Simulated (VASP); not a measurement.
# WSe2 (P6_3/mmc) in VASP: single point with PBE

Aim: the single point of WSe2 with PBE.

All numbers are computed with VASP 6.6.1; they aren't measurements. Logs are shortened: lines on timing, memory, paths and dates and some standing lists are left out, and cuts for length are marked.

### 1 The cell of the first run

It takes space group P6_3/mmc (No. 194, hexagonal). The conventional cell has a = 3.282 Å, b = 3.282 Å, c = 12.960 Å, α = 90.00°, β = 90.00°, γ = 120.00°. W (site symmetry -6m2) has 6 Se at 2.54 Å and 6 W at 3.28 Å within 3.3 Å. Se (site symmetry 3m) has 3 W at 2.54 Å and 7 Se at 3.28 to 3.37 Å within 3.4 Å.

### 2 Single point, PBE

The input, INCAR:

```
ALGO = Normal
EDIFF = 1E-6
ENCUT = 500
GGA = PE
GGA_COMPAT = F
ISIF = 2
ISMEAR = 0
LASPH = T
LCHARG = F
LREAL = F
LWAVE = F
NBANDS = 35
NELM = 120
PREC = Accurate
SIGMA = 0.01
```

The input, KPOINTS:

```
k-points
0
Gamma
  10 10 3
```

The input, POSCAR:

```
WSe2
1.0
    3.2820020026      0.0000000000      0.0000000000
   -1.6410010013      2.8422971095      0.0000000000
    0.0000000000      0.0000000000     12.9600000000
W Se
2 4
Direct
    0.3333333333      0.6666666667      0.2500000000
    0.6666666667      0.3333333333      0.7500000000
    0.3333333333      0.6666666667      0.6199654631
    0.6666666667      0.3333333333      0.1199654631
    0.3333333333      0.6666666667      0.8800345369
    0.6666666667      0.3333333333      0.3800345369
```

Potentials or basis: VASP PAW PBE potentials, release 64 (W_sv, Se).

The run is started by

```bash
$ cat potpaw_PBE.64/W_sv/POTCAR potpaw_PBE.64/Se/POTCAR > POTCAR
$ mpirun -np 1 vasp_std > vasp.out
```

OUTCAR:

```text
EDIFF = 1E-6
   ENCUT = 500
   GGA = PE
   ISIF = 2
   ISMEAR = 0
   LASPH = T
   LREAL = F
   NELM = 120
   PREC = Accurate

 ion  position               nearest neighbor table
   1  0.333  0.667  0.250-   4 2.54   6 2.54   4 2.54   6 2.54   4 2.54   6 2.54
   2  0.667  0.333  0.750-   3 2.54   5 2.54   3 2.54   5 2.54   3 2.54   5 2.54
   3  0.333  0.667  0.620-   2 2.54   2 2.54   2 2.54
   4  0.667  0.333  0.120-   1 2.54   1 2.54   1 2.54
   5  0.333  0.667  0.880-   2 2.54   2 2.54   2 2.54
   6  0.667  0.333  0.380-   1 2.54   1 2.54   1 2.54

  LATTYP: Found a hexagonal cell.
 ALAT       =     3.2820020026
 C/A-ratio  =     3.9488092907

  Lattice vectors:

 A1 = (   3.2820020026,   0.0000000000,   0.0000000000)
 A2 = (  -1.6410010013,   2.8422971095,   0.0000000000)
 A3 = (   0.0000000000,   0.0000000000,  12.9600000000)

Analysis of symmetry for initial positions (statically):
=====================================================================
 Subroutine PRICEL returns:
 Original cell was already a primitive cell.

 Routine SETGRP: Setting up the symmetry group for a
 hexagonal supercell.

 Subroutine GETGRP returns: Found 24 space group operations
 (whereof 12 operations were pure point group operations)
 out of a pool of 24 trial point group operations.

The static configuration has the point symmetry D_3d.
 The point group associated with its full space group is D_6h.

Analysis of symmetry for dynamics (positions and initial velocities):
=====================================================================
 Subroutine PRICEL returns:
 Original cell was already a primitive cell.

 Routine SETGRP: Setting up the symmetry group for a
 hexagonal supercell.

 Subroutine GETGRP returns: Found 24 space group operations
 (whereof 12 operations were pure point group operations)
 out of a pool of 24 trial point group operations.

The dynamic configuration has the point symmetry D_3d.
 The point group associated with its full space group is D_6h.

 Subroutine INISYM returns: Found 24 space group operations
 (whereof 12 operations are pure point group operations),
 and found     1 'primitive' translations

----------------------------------------------------------------------------------------

                                     Primitive cell

  volume of cell :     120.8964

  direct lattice vectors                    reciprocal lattice vectors
     3.282002003  0.000000000  0.000000000     0.304692075  0.175914051  0.000000000
    -1.641001001  2.842297110  0.000000000     0.000000000  0.351828103  0.000000000
     0.000000000  0.000000000 12.960000000     0.000000000  0.000000000  0.077160494

  length of vectors
     3.282002003  3.282002003 12.960000000     0.351828103  0.351828103  0.077160494

  position of ions in fractional coordinates (direct lattice)
     0.333333333  0.666666667  0.250000000
     0.666666667  0.333333333  0.750000000
     0.333333333  0.666666667  0.619965463
     0.666666667  0.333333333  0.119965463
     0.333333333  0.666666667  0.880034537
     0.666666667  0.333333333  0.380034537

  ion indices of the primitive-cell ions
   primitive index   ion index
                 1           1
                 2           2
                 3           3
                 4           4
                 5           5
                 6           6

----------------------------------------------------------------------------------------

 KPOINTS: k-points

Automatic generation of k-mesh.
 Grid dimensions read from file:
 generate k-points for:   10   10    3

 Generating k-lattice:

  Cartesian coordinates                     Fractional coordinates (reciprocal lattice)
     0.030469207  0.017591405  0.000000000     0.100000000 -0.000000000  0.000000000
     0.000000000  0.035182810  0.000000000     0.000000000  0.100000000  0.000000000
     0.000000000  0.000000000  0.025720165     0.000000000  0.000000000  0.333333333

  Length of vectors
     0.035182810  0.035182810  0.025720165

  Shift w.r.t. Gamma in fractional coordinates (k-lattice)
     0.000000000  0.000000000  0.000000000

 Subroutine IBZKPT returns following result:
 ===========================================

 Found     28 irreducible k-points:

 Following reciprocal coordinates:
            Coordinates               Weight
  0.000000  0.000000  0.000000      1.000000
  0.100000  0.000000  0.000000      6.000000
  0.200000  0.000000  0.000000      6.000000
  0.300000  0.000000  0.000000      6.000000
  0.400000  0.000000  0.000000      6.000000
  0.500000  0.000000  0.000000      3.000000
[... 16 lines left out ...]
  0.300000  0.100000  0.333333     24.000000
  0.400000  0.100000  0.333333     24.000000
 [... further k-points ...]
   k-points           NKPTS =     28   k-points in BZ     NKDIM =     28   number of bands    NBANDS=     35
   number of dos      NEDOS =    301   number of ions     NIONS =      6
   total plane-waves  NPLWV =  55296
   dimension x,y,z NGX =    24 NGY =   24 NGZ =   96
   dimension x,y,z NGXF=    48 NGYF=   48 NGZF=  192
   ions per type =               2   4
   NGX,Y,Z   is equivalent  to a cutoff of  12.16, 12.16, 12.31 a.u.
   NGXF,Y,Z  is equivalent  to a cutoff of  24.31, 24.31, 24.63 a.u.
 SYSTEM =  unknown system
   PREC   = accura    normal or accurate (medium, high low for compatibility)
   ISTART =      0    job   : 0-new  1-cont  2-samecut
   ICHARG =      2    charge: 1-file 2-atom 10-const
   ISPIN  =      1    spin polarized calculation?
   LNONCOLLINEAR =      F non collinear calculations
   LSORBIT =      F    spin-orbit coupling
   LASPH  =      T    aspherical Exc in radial PAW
   ENCUT  =  500.0 eV  36.75 Ry    6.06 a.u.   5.98  5.98 23.63*2*pi/ulx,y,z
   NELM   =    120;   NELMIN=  2; NELMDL= -5     # of ELM steps
   EDIFF  = 0.1E-05   stopping-criterion for ELM
   LREAL  =      F    real-space projection
   EDIFFG = 0.1E-04   stopping-criterion for IOM
   NSW    =      0    number of steps for IOM
   IBRION =     -1    ionic relax: 0-MD 1-quasi-New 2-CG
   NFREE  =      0    steps in history (QN), initial steepest desc. (CG)
   ISIF   =      2    stress and relaxation
   ISYM   =      2    0-nonsym 1-usesym 2-fastsym
   POTIM  = 0.5000    time-step for ionic-motion
   TEBEG  =    0.0;   TEEND  =   0.0 temperature during run
   PSTRESS=    0.0 pullay stress
   NELECT =      52.0000    total number of electrons
   NUPDOWN=      -1.0000    fix difference up-down
   EMIN   =  10.00;   EMAX   =-10.00  energy-range for DOS
   EFERMI =   0.00;   METHOD = LEGACY
   ISMEAR =     0;   SIGMA  =   0.01  broadening in eV -4-tet -1-fermi 0-gaus
   EFERMI_NEDOS =   21; number of points for ismear=-14 and -15
   IALGO  =     38    algorithm
   IMIX   =      4    mixing-type and parameters
     AMIX     =   0.40;   BMIX     =  1.00
     AMIX_MAG =   1.60;   BMIX_MAG =  1.00
  volume/ion in A,a.u.               =      20.15       135.97
  Fermi-wavevector in a.u.,A,eV,Ry     =   1.235771  2.335270 20.777881  1.527131
  Thomas-Fermi vector in A             =   2.370407
   LORBIT       =      0    0 simple, 1 ext, 2 COOP (PROOUT), +10 PAW based schemes
   GGA     = PE    functional components
   LHFCALC =     F    Hartree Fock is set to
   AEXX    =    0.0000 exact exchange contribution
   IVDW    =     0    specifies the selected vdW correction
   LEPSILON=     F    determine dielectric tensor
   LRPA    =     F    only Hartree local field effects (RPA)
 non-spin polarized calculation
 Gauss-broadening in eV      SIGMA  =   0.01
  energy-cutoff  :      500.00
  volume of cell :      120.90
 maximum number of plane-waves:      3109
 NGX is ok and might be reduce to    24

 number of electron      51.9999989 magnetization

 Free energy of the ion-electron system (eV)
  ---------------------------------------------------
  ext. energy  EPLUGINS =         0.00000000
  ---------------------------------------------------
  free energy    TOTEN  =       -43.11960741 eV

  energy without entropy =      -43.11960741  energy(sigma->0) =      -43.11960741

 E-fermi :   6.5514     XC(G=0): -10.7983

 val. band max:        6.3039133453   @ k =   0.0000   0.0000   0.0000
 cond. band min:       7.2831555871   @ k =   0.2000   0.2000   0.0000
 fundamental gap:      0.9792422419
 Fermi energy:         6.5513689710

 k-point     1 :       0.0000    0.0000    0.0000
  band No.  band energies     occupation
      1     -67.9969      2.00000
      2     -67.9968      2.00000
      3     -32.2449      2.00000
      4     -32.2448      2.00000
      5     -32.1096      2.00000
      6     -32.1096      2.00000
[... 27 lines left out ...]
     34       9.2710      0.00000
     35      10.8626      0.00000

 k-point     2 :       0.1000    0.0000    0.0000
  band No.  band energies     occupation
      1     -67.9959      2.00000
      2     -67.9958      2.00000
      3     -32.2405      2.00000
      4     -32.2405      2.00000
      5     -32.1325      2.00000
      6     -32.1325      2.00000
[... 27 lines left out ...]
     34       9.3226      0.00000
     35      11.6796      0.00000

 k-point     3 :       0.2000    0.0000    0.0000
  band No.  band energies     occupation
      1     -67.9932      2.00000
      2     -67.9932      2.00000
      3     -32.2291      2.00000
      4     -32.2291      2.00000
      5     -32.1922      2.00000
      6     -32.1922      2.00000
[... 27 lines left out ...]
     34       9.8881      0.00000
     35      12.5878      0.00000

 k-point     4 :       0.3000    0.0000    0.0000
  band No.  band energies     occupation
      1     -67.9899      2.00000
      2     -67.9899      2.00000
      3     -32.2651      2.00000
      4     -32.2651      2.00000
      5     -32.2149      2.00000
      6     -32.2149      2.00000
[... 27 lines left out ...]
     34      10.3665      0.00000
     35      12.2010      0.00000

 k-point     5 :       0.4000    0.0000    0.0000
  band No.  band energies     occupation
      1     -67.9873      2.00000
      2     -67.9872      2.00000
      3     -32.3233      2.00000
      4     -32.3233      2.00000
      5     -32.2034      2.00000
      6     -32.2034      2.00000
[... 638 lines left out ...]
 k-point    22 :       0.2000    0.1000    0.3333
  band No.  band energies     occupation
      1     -67.9910      2.00000
      2     -67.9910      2.00000
      3     -32.2345      2.00000
      4     -32.2345      2.00000
      5     -32.2198      2.00000
      6     -32.2198      2.00000
[... 27 lines left out ...]
     34      10.3231      0.00000
     35      13.0377      0.00000

 k-point    23 :       0.3000    0.1000    0.3333
  band No.  band energies     occupation
      1     -67.9881      2.00000
      2     -67.9881      2.00000
      3     -32.2958      2.00000
      4     -32.2958      2.00000
      5     -32.2070      2.00000
      6     -32.2070      2.00000
[... 27 lines left out ...]
     34      10.5572      0.00000
     35      11.8959      0.00000

 k-point    24 :       0.4000    0.1000    0.3333
  band No.  band energies     occupation
      1     -67.9862      2.00000
      2     -67.9862      2.00000
      3     -32.3333      2.00000
      4     -32.3333      2.00000
      5     -32.1991      2.00000
      6     -32.1990      2.00000
[... 27 lines left out ...]
     34      10.3162      0.00000
     35      10.9603      0.00000

 [... further k-points ...]

------------------------ aborting loop because EDIFF is reached ----------------------------------------

  FORCE on cell =-STRESS in cart. coord.  units (eV):
  Direction    XX          YY          ZZ          XY          YZ          ZX
  --------------------------------------------------------------------------------------
  -------------------------------------------------------------------------------------
  Total        2.8145145      2.8145145      2.6531086      0.0000000      0.0000000      0.0000000
  in kB       37.2993068     37.2993068     35.1602773      0.0000000      0.0000000      0.0000000
  external PRESSURE =      36.5862970 kB  Pullay stress =       0.0000000 kB

 VOLUME and BASIS-vectors are now :
 -----------------------------------------------------------------------------
  energy-cutoff  :      500.00
  volume of cell :      120.90
      direct lattice vectors                 reciprocal lattice vectors
     3.282002003  0.000000000  0.000000000     0.304692075  0.175914051  0.000000000
    -1.641001001  2.842297110  0.000000000     0.000000000  0.351828103  0.000000000
     0.000000000  0.000000000 12.960000000     0.000000000  0.000000000  0.077160494

 POSITION                                       TOTAL-FORCE (eV/Angst)
 -----------------------------------------------------------------------------------
     -0.00000      1.89486      3.24000        -0.000000     -0.000000      0.000000
      1.64100      0.94743      9.72000         0.000000      0.000000      0.000000
     -0.00000      1.89486      8.03475         0.000000     -0.000000     -0.047377
      1.64100      0.94743      1.55475        -0.000000      0.000000     -0.047377
     -0.00000      1.89486     11.40525         0.000000      0.000000      0.047377
      1.64100      0.94743      4.92525        -0.000000      0.000000      0.047377
 -----------------------------------------------------------------------------------
    total drift:                                0.000000     -0.000000      0.000000

  FREE ENERGIE OF THE ION-ELECTRON SYSTEM (eV)
  ---------------------------------------------------
  free  energy   TOTEN  =       -43.1196074132 eV

  energy  without entropy=      -43.1196074132  energy(sigma->0) =      -43.11960741
```

Run time: 71 s. Hardware: 1 thread of Intel Xeon (Emerald Rapids), shared host; peak memory 0.27 GiB.

What came out:

```yaml
Free_energy: -43.1196 eV
Pressure: 3.7 GPa
Largest_force: 0.047 eV/Å
Band_gap_on_the_k_mesh: 0.98 eV (least direct gap 1.81 eV)
```

Forces on the atoms (eV/Å):
```
W    0.000  0.000  0.000
W    0.000  0.000  0.000
Se   0.000  0.000 -0.047
Se   0.000  0.000 -0.047
Se   0.000  0.000  0.047
Se   0.000  0.000  0.047
```

Stress tensor (GPa, compression positive):
```
3.73 0.00 0.00
0.00 3.73 0.00
0.00 0.00 3.52
```

Levels at points of the mesh, in eV from the valence-band top:
```tsv
k point	band 23	band 24	band 25	band 26	band 27	band 28	band 29	band 30
(0.00, 0.00, 0.00)	-1.42	-1.14	-1.05	0.00	2.68	2.68	2.73	2.73
(0.50, 0.00, 0.00)	-1.42	-1.30	-1.26	-1.03	2.19	2.23	2.33	2.71
```

Caveat: the cell stands under pressure; spin-orbit coupling is left out, which moves the levels of the heavy elements; this functional lacks dispersion, which binds layers or chains, so the pressure and a relaxed spacing across them are unreliable. A k mesh can miss the band edges.
